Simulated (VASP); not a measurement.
# Ag (Fm-3m) in VASP: a series of runs

Runs on Ag. Level: PBE. Tasks: relaxation of cell and atoms.

Program: VASP 6.6.1. These are calculated values, not measurements. Logs are shortened: lines on timing, memory, paths and dates and some standing lists are left out, and cuts for length are marked.

## Step 1: The cell of the first run

Symmetry: Fm-3m, No. 225, cubic system. Conventional cell: a = 4.147 Å, b = 4.147 Å, c = 4.147 Å, α = 90.00°, β = 90.00°, γ = 90.00°. Ag (site symmetry m-3m) has 12 Ag at 2.93 Å within 3.9 Å.

## Step 2: Relaxation of cell and atoms, PBE

INCAR reads:

```
  PREC = Accurate
  ENCUT = 500
  EDIFF = 1E-7
  ISMEAR = -1
  SIGMA = 0.15
  LREAL = F
  LASPH = T
  NELM = 120
  ALGO = Normal
  ISIF = 3
  LWAVE = F
  LCHARG = F
  GGA = PE
  IBRION = 2
  NSW = 80
  EDIFFG = -0.001
  GGA_COMPAT = F
  NELMIN = 4
```

KPOINTS reads:

```
regular mesh
0
Gamma
  20 20 20
```

POSCAR reads:

```
Ag
1.0
    0.0000000000      2.0736970912      2.0736970912
    2.0736970912      0.0000000000      2.0736970912
    2.0736970912      2.0736970912      0.0000000000
Ag
1
Direct
    0.0000000000      0.0000000000      0.0000000000
```

Potentials or basis: VASP PAW PBE potentials, release 64 (Ag).

The run is started by

```sh
cat potpaw_PBE.64/Ag/POTCAR > POTCAR
mpirun -np 1 vasp_std > vasp.out
```

OUTCAR:

```text
PREC = Accurate
   ENCUT = 500
   EDIFF = 1E-7
   ISMEAR = -1
   LREAL = F
   LASPH = T
   NELM = 120
   ISIF = 3
   GGA = PE
   IBRION = 2
   NSW = 80
   EDIFFG = -0.001
   NELMIN = 4

 ion  position               nearest neighbor table
   1  0.000  0.000  0.000-

  LATTYP: Found a face centered cubic cell.
 ALAT       =     4.1473941824

  Lattice vectors:

 A1 = (   0.0000000000,   2.0736970912,   2.0736970912)
 A2 = (   2.0736970912,   0.0000000000,   2.0736970912)
 A3 = (   2.0736970912,   2.0736970912,   0.0000000000)

Analysis of symmetry for initial positions (statically):
=====================================================================
 Subroutine PRICEL returns:
 Original cell was already a primitive cell.

 Routine SETGRP: Setting up the symmetry group for a
 face centered cubic supercell.

 Subroutine GETGRP returns: Found 48 space group operations
 (whereof 48 operations were pure point group operations)
 out of a pool of 48 trial point group operations.

The static configuration has the point symmetry O_h .

Analysis of symmetry for dynamics (positions and initial velocities):
=====================================================================
 Subroutine PRICEL returns:
 Original cell was already a primitive cell.

 Routine SETGRP: Setting up the symmetry group for a
 face centered cubic supercell.

 Subroutine GETGRP returns: Found 48 space group operations
 (whereof 48 operations were pure point group operations)
 out of a pool of 48 trial point group operations.

The dynamic configuration has the point symmetry O_h .

 Subroutine INISYM returns: Found 48 space group operations
 (whereof 48 operations are pure point group operations),
 and found     1 'primitive' translations

----------------------------------------------------------------------------------------

                                     Primitive cell

  volume of cell :      17.8347

  direct lattice vectors                    reciprocal lattice vectors
     0.000000000  2.073697091  2.073697091    -0.241115254  0.241115254  0.241115254
     2.073697091  0.000000000  2.073697091     0.241115254 -0.241115254  0.241115254
     2.073697091  2.073697091  0.000000000     0.241115254  0.241115254 -0.241115254

  length of vectors
     2.932650551  2.932650551  2.932650551     0.417623870  0.417623870  0.417623870

  position of ions in fractional coordinates (direct lattice)
     0.000000000  0.000000000  0.000000000

  ion indices of the primitive-cell ions
   primitive index   ion index
                 1           1

----------------------------------------------------------------------------------------

 KPOINTS: regular mesh

Automatic generation of k-mesh.
 Grid dimensions read from file:
 generate k-points for:   20   20   20

 Generating k-lattice:

  Cartesian coordinates                     Fractional coordinates (reciprocal lattice)
    -0.012055763  0.012055763  0.012055763     0.050000000  0.000000000  0.000000000
     0.012055763 -0.012055763  0.012055763     0.000000000  0.050000000  0.000000000
     0.012055763  0.012055763 -0.012055763     0.000000000  0.000000000  0.050000000

  Length of vectors
     0.020881193  0.020881193  0.020881193

  Shift w.r.t. Gamma in fractional coordinates (k-lattice)
     0.000000000  0.000000000  0.000000000

 Subroutine IBZKPT returns following result:
 ===========================================

 Found    256 irreducible k-points:

 Following reciprocal coordinates:
            Coordinates               Weight
  0.000000  0.000000  0.000000      1.000000
  0.050000  0.000000  0.000000      8.000000
  0.100000  0.000000  0.000000      8.000000
  0.150000  0.000000  0.000000      8.000000
  0.200000  0.000000  0.000000      8.000000
  0.250000  0.000000  0.000000      8.000000
[... 16 lines left out ...]
 -0.400000  0.050000  0.000000     24.000000
 -0.350000  0.050000  0.000000     24.000000
 [... further k-points ...]
   k-points           NKPTS =    256   k-points in BZ     NKDIM =    256   number of bands    NBANDS=      9
   number of dos      NEDOS =    301   number of ions     NIONS =      1
   total plane-waves  NPLWV =  13824
   dimension x,y,z NGX =    24 NGY =   24 NGZ =   24
   dimension x,y,z NGXF=    48 NGYF=   48 NGZF=   48
   ions per type =               1
   NGX,Y,Z   is equivalent  to a cutoff of  13.61, 13.61, 13.61 a.u.
   NGXF,Y,Z  is equivalent  to a cutoff of  27.21, 27.21, 27.21 a.u.
 SYSTEM =  unknown system
   PREC   = accura    normal or accurate (medium, high low for compatibility)
   ISTART =      0    job   : 0-new  1-cont  2-samecut
   ICHARG =      2    charge: 1-file 2-atom 10-const
   ISPIN  =      1    spin polarized calculation?
   LNONCOLLINEAR =      F non collinear calculations
   LSORBIT =      F    spin-orbit coupling
   LASPH  =      T    aspherical Exc in radial PAW
   ENCUT  =  500.0 eV  36.75 Ry    6.06 a.u.   5.35  5.35  5.35*2*pi/ulx,y,z
   NELM   =    120;   NELMIN=  4; NELMDL= -5     # of ELM steps
   EDIFF  = 0.1E-06   stopping-criterion for ELM
   LREAL  =      F    real-space projection
   EDIFFG = -.1E-02   stopping-criterion for IOM
   NSW    =     80    number of steps for IOM
   IBRION =      2    ionic relax: 0-MD 1-quasi-New 2-CG
   NFREE  =      1    steps in history (QN), initial steepest desc. (CG)
   ISIF   =      3    stress and relaxation
   ISYM   =      2    0-nonsym 1-usesym 2-fastsym
   POTIM  = 0.5000    time-step for ionic-motion
   TEBEG  =    0.0;   TEEND  =   0.0 temperature during run
   PSTRESS=    0.0 pullay stress
   NELECT =      11.0000    total number of electrons
   NUPDOWN=      -1.0000    fix difference up-down
   EMIN   =  10.00;   EMAX   =-10.00  energy-range for DOS
   EFERMI =   0.00;   METHOD = LEGACY
   ISMEAR =    -1;   SIGMA  =   0.15  broadening in eV -4-tet -1-fermi 0-gaus
   EFERMI_NEDOS =   21; number of points for ismear=-14 and -15
   IALGO  =     38    algorithm
   IMIX   =      4    mixing-type and parameters
     AMIX     =   0.40;   BMIX     =  1.00
     AMIX_MAG =   1.60;   BMIX_MAG =  1.00
  volume/ion in A,a.u.               =      17.83       120.35
  Fermi-wavevector in a.u.,A,eV,Ry     =   1.393532  2.633394 26.421597  1.941933
  Thomas-Fermi vector in A             =   2.517169
   LORBIT       =      0    0 simple, 1 ext, 2 COOP (PROOUT), +10 PAW based schemes
   GGA     = PE    functional components
   LHFCALC =     F    Hartree Fock is set to
   AEXX    =    0.0000 exact exchange contribution
   IVDW    =     0    specifies the selected vdW correction
   LEPSILON=     F    determine dielectric tensor
   LRPA    =     F    only Hartree local field effects (RPA)
 conjugate gradient relaxation of ions
 non-spin polarized calculation
  energy-cutoff  :      500.00
  volume of cell :       17.83
 maximum number of plane-waves:       467
 NGX is ok and might be reduce to    24

 number of electron      11.0000000 magnetization

 Free energy of the ion-electron system (eV)
  ---------------------------------------------------
  ext. energy  EPLUGINS =         0.00000000
  ---------------------------------------------------
  free energy    TOTEN  =        -2.72875366 eV

  energy without entropy =       -2.71020960  energy(sigma->0) =       -2.71948163

 E-fermi :   7.8470     XC(G=0): -11.9433

 val. band max:        7.7479397794   @ k =   0.5000   0.3500   0.1500
 cond. band min:       7.8482495679   @ k =   0.5000   0.3000   0.1000
 fundamental gap:      0.1003097885
 Fermi energy:         7.8469920894

 k-point     1 :       0.0000    0.0000    0.0000
  band No.  band energies     occupation
      1       0.3775      2.00000
      2       3.1715      2.00000
      3       3.1715      2.00000
      4       3.1715      2.00000
      5       4.1256      2.00000
      6       4.1256      2.00000
      7      23.7407      0.00000
      8      27.0529      0.00000
      9      27.0529      0.00000

 k-point     2 :       0.0500    0.0000    0.0000
  band No.  band energies     occupation
      1       0.4532      2.00000
      2       3.1548      2.00000
      3       3.1920      2.00000
      4       3.1920      2.00000
      5       4.1179      2.00000
      6       4.1179      2.00000
      7      23.7477      0.00000
      8      26.3491      0.00000
      9      27.0735      0.00000

 k-point     3 :       0.1000    0.0000    0.0000
  band No.  band energies     occupation
      1       0.6738      2.00000
      2       3.1137      2.00000
      3       3.2468      2.00000
      4       3.2468      2.00000
      5       4.1009      2.00000
      6       4.1009      2.00000
      7      23.5495      0.00000
      8      25.0964      0.00000
      9      27.1213      0.00000

 k-point     4 :       0.1500    0.0000    0.0000
  band No.  band energies     occupation
      1       1.0143      2.00000
      2       3.0810      2.00000
      3       3.3148      2.00000
      4       3.3148      2.00000
      5       4.0957      2.00000
      6       4.0957      2.00000
      7      22.3396      0.00000
      8      24.5985      0.00000
      9      27.1540      0.00000
[... 205 lines left out ...]
 k-point    22 :      -0.4500    0.0500    0.0000
  band No.  band energies     occupation
      1       1.7471      2.00000
      2       3.1363      2.00000
      3       3.1884      2.00000
      4       4.7262      2.00000
      5       4.8159      2.00000
      6       7.4921      1.82841
      7      11.5115      0.00000
      8      22.9067      0.00000
      9      24.6346      0.00000

 k-point    23 :      -0.4000    0.0500    0.0000
  band No.  band energies     occupation
      1       1.7807      2.00000
      2       3.1704      2.00000
      3       3.2137      2.00000
      4       4.6478      2.00000
      5       4.7019      2.00000
      6       6.5740      1.99959
      7      12.7535      0.00000
      8      23.0171      0.00000
      9      24.6827      0.00000

 k-point    24 :      -0.3500    0.0500    0.0000
  band No.  band energies     occupation
      1       1.8306      2.00000
      2       3.2233      2.00000
      3       3.2608      2.00000
      4       4.4499      2.00000
      5       4.5382      2.00000
      6       5.5920      2.00000
      7      14.3734      0.00000
      8      23.2237      0.00000
      9      24.9305      0.00000

 [... further k-points ...]

------------------------ aborting loop because EDIFF is reached ----------------------------------------

  FORCE on cell =-STRESS in cart. coord.  units (eV):
  Direction    XX          YY          ZZ          XY          YZ          ZX
  --------------------------------------------------------------------------------------
  -------------------------------------------------------------------------------------
  Total       -0.0009030     -0.0009030     -0.0009030     -0.0000000      0.0000000      0.0000000
  in kB       -0.0811173     -0.0811173     -0.0811173     -0.0000000      0.0000000      0.0000000
  external PRESSURE =      -0.0811173 kB  Pullay stress =       0.0000000 kB

 VOLUME and BASIS-vectors are now :
 -----------------------------------------------------------------------------
  energy-cutoff  :      500.00
  volume of cell :       17.83
      direct lattice vectors                 reciprocal lattice vectors
     0.000000000  2.073697091  2.073697091    -0.241115254  0.241115254  0.241115254
     2.073697091  0.000000000  2.073697091     0.241115254 -0.241115254  0.241115254
     2.073697091  2.073697091  0.000000000     0.241115254  0.241115254 -0.241115254

 POSITION                                       TOTAL-FORCE (eV/Angst)
 -----------------------------------------------------------------------------------
      0.00000      0.00000      0.00000         0.000000     -0.000000     -0.000000
 -----------------------------------------------------------------------------------
    total drift:                               -0.000000      0.000000      0.000000

  FREE ENERGIE OF THE ION-ELECTRON SYSTEM (eV)
  ---------------------------------------------------
  free  energy   TOTEN  =        -2.7287536553 eV

  energy  without entropy=       -2.7102096008  energy(sigma->0) =       -2.71948163

 reached required accuracy - stopping structural energy minimisation
```

It took 29 s on 1 thread of Intel Xeon (Emerald Rapids), shared host; peak memory 0.17 GiB.

What came out:

```yaml
Free_energy: -2.7288 eV
Pressure_after_relaxing: 0.0 GPa
Band_gap_on_the_k_mesh: zero (an odd number of electrons rules out a gap without spin polarisation)
```

Final structure:
```
Ag
1.0
     0.00000    2.07370    2.07370
     2.07370    0.00000    2.07370
     2.07370    2.07370    0.00000
Ag
1
Direct
  0.00000 0.00000 0.00000
```

## Step 3: Relaxation of cell and atoms, PBE

This run uses another cell than the first one, of 17.05 Å³/atom.

INCAR reads:

```
  PREC = Accurate
  ENCUT = 500
  EDIFF = 1E-7
  ISMEAR = 0
  SIGMA = 0.1
  LREAL = F
  LASPH = T
  NELM = 120
  ALGO = Normal
  ISIF = 3
  LWAVE = F
  LCHARG = F
  GGA = PE
  IBRION = 2
  NSW = 100
  EDIFFG = -0.002
  GGA_COMPAT = F
  NELMIN = 4
```

KPOINTS reads:

```
Automatic mesh
0
Gamma
  18 18 18
```

POSCAR reads:

```
Ag
1.0
    0.0000000000      2.0427500000      2.0427500000
    2.0427500000      0.0000000000      2.0427500000
    2.0427500000      2.0427500000      0.0000000000
Ag
1
Direct
    0.0000000000      0.0000000000      0.0000000000
```

Potentials or basis: VASP PAW PBE potentials, release 64 (Ag).

The run is started by

```sh
cat potpaw_PBE.64/Ag/POTCAR > POTCAR
mpirun -np 1 vasp_std > vasp.out
```

It took 44 s on 1 thread of Intel Xeon (Emerald Rapids), shared host; peak memory 0.17 GiB.

The run converged. Its results:

| Property | Result |
| --- | --- |
| Free energy | -2.7207 eV |
| Relaxed volume | 17.82 Å³/atom |
| Relaxed cell | a = 2.932 Å, b = 2.932 Å, c = 2.932 Å, α = 60.00°, β = 60.00°, γ = 60.00° |
| Space group after relaxing (to 0.1 Å) | Fm-3m (No. 225) |
| Energy gained by relaxing | 10.6 meV/atom |
| Ionic steps | 3 |
| Pressure after relaxing | 0.0 GPa |
| Band gap on the k mesh | zero (an odd number of electrons rules out a gap without spin polarisation) |

The path:
| step | energy change (eV) | largest force (eV/Å) | pressure (GPa) | volume (Å³) |
| --- | --- | --- | --- | --- |
| 1 | 0.0000 | 0.0000 | 4.60 | 17.05 |
| 2 | -0.0074 | 0.0000 | -2.14 | 18.29 |
| 3 | -0.0106 | 0.0000 | 0.01 | 17.82 |

Final structure:
```
Ag
1.0
     0.00000    2.07327    2.07327
     2.07327    0.00000    2.07327
     2.07327    2.07327    0.00000
Ag
1
Direct
  0.00000 0.00000 0.00000
```

Levels at points of the mesh, in eV from the Fermi level:
| k point | band 3 | band 4 | band 5 | band 6 | band 7 | band 8 | band 9 |
| --- | --- | --- | --- | --- | --- | --- | --- |
| (0.00, 0.00, 0.00) | -4.62 | -4.62 | -3.66 | -3.66 | 15.95 | 19.27 | 19.27 |
| (0.50, 0.00, 0.00) | -4.64 | -2.93 | -2.93 | -0.25 | 3.40 | 15.18 | 17.45 |
| (0.50, 0.50, 0.00) | -2.96 | -2.74 | -2.74 | 1.68 | 6.43 | 10.47 | 10.47 |

PBE usually gives volumes a little too large and moduli too small. Zero-point motion and thermal expansion aren't in these numbers.

The gap in the log of VASP goes by the Fermi energy; the results here count the filled bands.